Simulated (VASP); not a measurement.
# BeS (R3m) in VASP: further runs, part 2 of 2

VASP 6.6.1. The steps go on from the part before.

## (3) Single point, HSE06 (epitaxial 111 strain +1.0%)

Contents of POSCAR:

```
BeS
1.0
   -0.0219892001      2.4366600925      2.4366600925
    2.4366600925     -0.0219892001      2.4366600925
    2.4366600925      2.4366600925     -0.0219892001
Be S
1 1
Direct
   -0.0004183683     -0.0004183683     -0.0004183683
    0.2504183683      0.2504183683      0.2504183683
```

Contents of INCAR.step1:

```
SYSTEM = BeS
PREC     = Accurate       ! precision mode
ENCUT    = 520            ! plane-wave cutoff, eV
EDIFF    = 1E-5           ! SCF threshold, eV
ISMEAR   = 0              ! smearing method
SIGMA    = 0.01           ! smearing width, eV
LREAL    = .FALSE.        ! projectors in reciprocal space
LASPH    = .TRUE.         ! aspherical terms in the spheres
NELM     = 100            ! most SCF steps
ALGO     = Normal         ! electronic algorithm
ISIF     = 2              ! what is computed and relaxed
LWAVE    = .TRUE.         ! write WAVECAR
LCHARG   = .FALSE.        ! write CHGCAR
NBANDS   = 11             ! bands
GGA      = PE             ! functional
```

Contents of INCAR.step2:

```
SYSTEM = BeS
PREC     = Accurate       ! precision mode
ENCUT    = 520            ! plane-wave cutoff, eV
EDIFF    = 1E-7           ! SCF threshold, eV
ISMEAR   = 0              ! smearing method
SIGMA    = 0.01           ! smearing width, eV
LREAL    = .FALSE.        ! projectors in reciprocal space
LASPH    = .TRUE.         ! aspherical terms in the spheres
NELM     = 100            ! most SCF steps
ALGO     = Normal         ! electronic algorithm
ISIF     = 2              ! what is computed and relaxed
LWAVE    = .FALSE.        ! write WAVECAR
LCHARG   = .FALSE.        ! write CHGCAR
GGA      = PE             ! functional
LHFCALC  = .TRUE.         ! exact exchange
HFSCREEN = 0.2079         ! screening, 1/A
PRECFOCK = Normal       
NBANDS   = 11             ! bands
ISTART   = 1
```

Contents of KPOINTS:

```
Automatic mesh
0
G
  6 6 6
  0 0 0
```

Potentials or basis: VASP PAW PBE potentials, release 64 (Be, S).

On the command line:

```bash
> cat potpaw_PBE.64/Be/POTCAR potpaw_PBE.64/S/POTCAR > POTCAR
> cp INCAR.step1 INCAR
> mpirun -np 1 vasp_std > vasp.out
> cp INCAR.step2 INCAR
> mpirun -np 1 vasp_std > vasp.out
```

OUTCAR:

```text
SYSTEM = BeS
   PREC = Accurate
   ENCUT = 520
   EDIFF = 1E-7
   ISMEAR = 0
   LREAL = .FALSE.
   LASPH = .TRUE.
   NELM = 100
   ISIF = 2
   GGA = PE
   LHFCALC = .TRUE.
   HFSCREEN = 0.2079
   PRECFOCK = Normal
   ISTART = 1

 ion  position               nearest neighbor table
   1  1.000  1.000  1.000-   2 2.11   2 2.12   2 2.12   2 2.12
   2  0.250  0.250  0.250-   1 2.11   1 2.12   1 2.12   1 2.12

  LATTYP: Found a trigonal (rhomboedric) cell.
 ALAT       =     3.4460279073
[... 536 lines left out ...]
------------------------ aborting loop because EDIFF is reached ----------------------------------------

  FORCE on cell =-STRESS in cart. coord.  units (eV):
  Direction    XX          YY          ZZ          XY          YZ          ZX
  --------------------------------------------------------------------------------------
  -------------------------------------------------------------------------------------
  Total       -0.4661469     -0.4661469     -0.4661469      0.1375430      0.1375430      0.1375430
  in kB      -25.4670881    -25.4670881    -25.4670881      7.5144123      7.5144123      7.5144123
  external PRESSURE =     -25.4670881 kB  Pullay stress =       0.0000000 kB

 VOLUME and BASIS-vectors are now :
 -----------------------------------------------------------------------------
  energy-cutoff  :      520.00
  volume of cell :       29.33
      direct lattice vectors                 reciprocal lattice vectors
    -0.021989200  2.436660092  2.436660092    -0.202441924  0.204285462  0.204285462
     2.436660092 -0.021989200  2.436660092     0.204285462 -0.202441924  0.204285462
     2.436660092  2.436660092 -0.021989200     0.204285462  0.204285462 -0.202441924

 POSITION                                       TOTAL-FORCE (eV/Angst)
 -----------------------------------------------------------------------------------
      4.84930      4.84930      4.84930        -0.000358     -0.000358     -0.000358
      1.21486      1.21486      1.21486         0.000358      0.000358      0.000358
 -----------------------------------------------------------------------------------
    total drift:                                0.000008      0.000009      0.000009

  FREE ENERGIE OF THE ION-ELECTRON SYSTEM (eV)
  ---------------------------------------------------
  free  energy   TOTEN  =       -11.3803330694 eV

  energy  without entropy=      -11.3803330694  energy(sigma->0) =      -11.38033307
```

Wall time 14 min (1 thread of Intel Xeon Platinum 8375C at 2.90GHz (Ice Lake), shared host); peak memory 0.26 GiB.

Results:

* Free energy: -11.3803 eV
* Pressure: -2.5 GPa
* Band gap on the k mesh: 4.05 eV (least direct gap 6.67 eV)

Caveat: the cell differs from its parent crystal (epitaxial 111 strain +1.0%); the PAW data sets were made with another functional, which shifts forces and pressure a little. A k mesh can miss the band edges.

## (4) Single point, HSE06 (epitaxial 111 strain +2.0%)

Contents of POSCAR:

```
BeS
1.0
   -0.0439116223      2.4390807326      2.4390807326
    2.4390807326     -0.0439116223      2.4390807326
    2.4390807326      2.4390807326     -0.0439116223
Be S
1 1
Direct
   -0.0007921411     -0.0007921411     -0.0007921411
    0.2507921411      0.2507921411      0.2507921411
```

Contents of INCAR.step1:

```
PREC     = Accurate       # precision mode
ENCUT    = 520            # plane-wave cutoff, eV
EDIFF    = 1E-5           # SCF threshold, eV
ISMEAR   = 0              # smearing method
SIGMA    = 0.01           # smearing width, eV
LREAL    = F              # projectors in reciprocal space
LASPH    = T              # aspherical terms in the spheres
NELM     = 80             # most SCF steps
ALGO     = Normal         # electronic algorithm
ISIF     = 2              # what is computed and relaxed
LWAVE    = T              # write WAVECAR
LCHARG   = F              # write CHGCAR
GGA      = PE             # functional
NBANDS   = 11             # bands
```

Contents of INCAR.step2:

```
PREC     = Accurate       # precision mode
ENCUT    = 520            # plane-wave cutoff, eV
EDIFF    = 1E-7           # SCF threshold, eV
ISMEAR   = 0              # smearing method
SIGMA    = 0.01           # smearing width, eV
LREAL    = F              # projectors in reciprocal space
LASPH    = T              # aspherical terms in the spheres
NELM     = 80             # most SCF steps
ALGO     = Normal         # electronic algorithm
ISIF     = 2              # what is computed and relaxed
LWAVE    = F              # write WAVECAR
LCHARG   = F              # write CHGCAR
GGA      = PE             # functional
LHFCALC  = T              # exact exchange
HFSCREEN = 0.2079         # screening, 1/A
PRECFOCK = Normal       
ISTART   = 1            
NBANDS   = 11             # bands
```

Contents of KPOINTS:

```
Automatic mesh
0
Gamma
  6 6 6
```

On the command line:

```bash
> cat potpaw_PBE.64/Be/POTCAR potpaw_PBE.64/S/POTCAR > POTCAR
> cp INCAR.step1 INCAR
> mpirun -np 1 vasp_std > vasp.out
> cp INCAR.step2 INCAR
> mpirun -np 1 vasp_std > vasp.out
```

Wall time 14 min (1 thread of Intel Xeon Platinum 8375C at 2.90GHz (Ice Lake), shared host); peak memory 0.27 GiB.

Results (log left out):

```yaml
Free_energy: -11.3653 eV
Pressure: -3.9 GPa
Band_gap_on_the_k_mesh: 4.03 eV (least direct gap 6.42 eV)
```

Stress tensor (GPa, compression positive):
```
-3.92  1.45  1.45
 1.45 -3.92  1.45
 1.45  1.45 -3.92
```

Levels at points of the mesh, in eV from the valence-band top:
```tsv
k point	band 1	band 2	band 3	band 4	band 5	band 6	band 7	band 8
(0.00, 0.00, 0.00)	-14.89	-0.16	-0.16	0.00	6.42	6.65	6.65	7.16
(0.50, 0.00, 0.00)	-13.27	-6.17	-1.15	-1.09	6.39	7.60	7.83	12.25
(0.50, 0.50, 0.00)	-12.67	-5.41	-2.94	-2.71	4.03	5.89	13.94	14.07
(0.50, 0.50, 0.50)	-13.12	-6.15	-1.31	-1.31	6.11	7.53	7.53	12.11
```

Caveat: the cell differs from its parent crystal (epitaxial 111 strain +2.0%); the cell stands under tension; the PAW data sets were made with another functional, which shifts forces and pressure a little.

## (5) The runs side by side

| cell | gap on the mesh (eV) | pressure (GPa) |
| --- | --- | --- |
| a = 3.440 Å, angles 59.4°, 2 atoms, atomic positions A | 4.00 | 0.6 |
| a = 3.446 Å, angles 60.6°, 2 atoms, atomic positions A | 4.05 | -2.5 |
| a = 3.450 Å, angles 61.2°, 2 atoms, atomic positions B | 4.03 | -3.9 |

Alike in all rows: task single point; level HSE06; potentials or basis VASP PAW PBE potentials, release 64 (Be, S); no spin polarisation; k mesh 6 × 6 × 6; cutoff (eV) 520; smearing gaussian 0.01 eV.

Caveats: the PAW data sets were made with another functional, which shifts forces and pressure a little; the cell stands under tension (at least some runs).

Total energies depend on the potentials used, so only differences within one code and one set of settings carry meaning.
